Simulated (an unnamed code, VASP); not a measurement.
NaCl in VASP and in the unnamed code

```
CELL_PARAMETERS angstrom
3.89227 0.00000 0.00000
-1.94614 3.37081 0.00000
0.00000 0.00000 6.73682
ATOMIC_POSITIONS crystal
Na 0.00000 0.00000 0.00000
Na 0.00000 0.00000 0.50000
Cl 0.33333 0.66667 0.25000
Cl 0.66667 0.33333 0.75000
```

Alike in both runs: task single point; functional PBE; k mesh 12 × 12 × 4; no spin polarisation.

|  | VASP | unnamed code |
| --- | --- | --- |
| version | VASP 6.6.1 | unnamed code |
| potentials or method | VASP PAW PBE potentials, release 64 (Na_pv, Cl) | plane waves, PAW |
| plane-wave cutoff (eV) | 520 | 420 |
| occupations | gaussian, width 0.01 eV | fixed |
| valence electrons in the cell | 28 | 32 |

The unnamed code gave:

| Item | Value |
| --- | --- |
| gap on the k mesh at the Fermi level (eV) | 5.07 |
| pressure (GPa) | 1.3 |

Question: Estimate VASP's values.

Answer: gap on the k mesh at the Fermi level (eV): 5.07; pressure (GPa): 1.2.

VASP's potentials hold 28 valence electrons a cell and the unnamed code's 32, so a difference there can come from the potentials and not from the codes.

Time and hardware:

|  | VASP | unnamed code |
| --- | --- | --- |
| wall time | not given | 3.1 s |
| run on | 1 core | 2 threads |
| processor | Intel Xeon 6975P-C (Granite Rapids) | Arm Neoverse V2 |
| launch command | `mpirun -np 1 vasp_std > vasp.out` | `dft run input.yaml --threads 2 --pin off --max-ram 2764MiB --backend cpu --events-out ev --progress --plain --runs-dir out` |

Each run was timed once on a host shared with other jobs, which can slow it. A run may also have computed things that aren't shown. The unnamed code was a development build. These times show the scale of the cost.
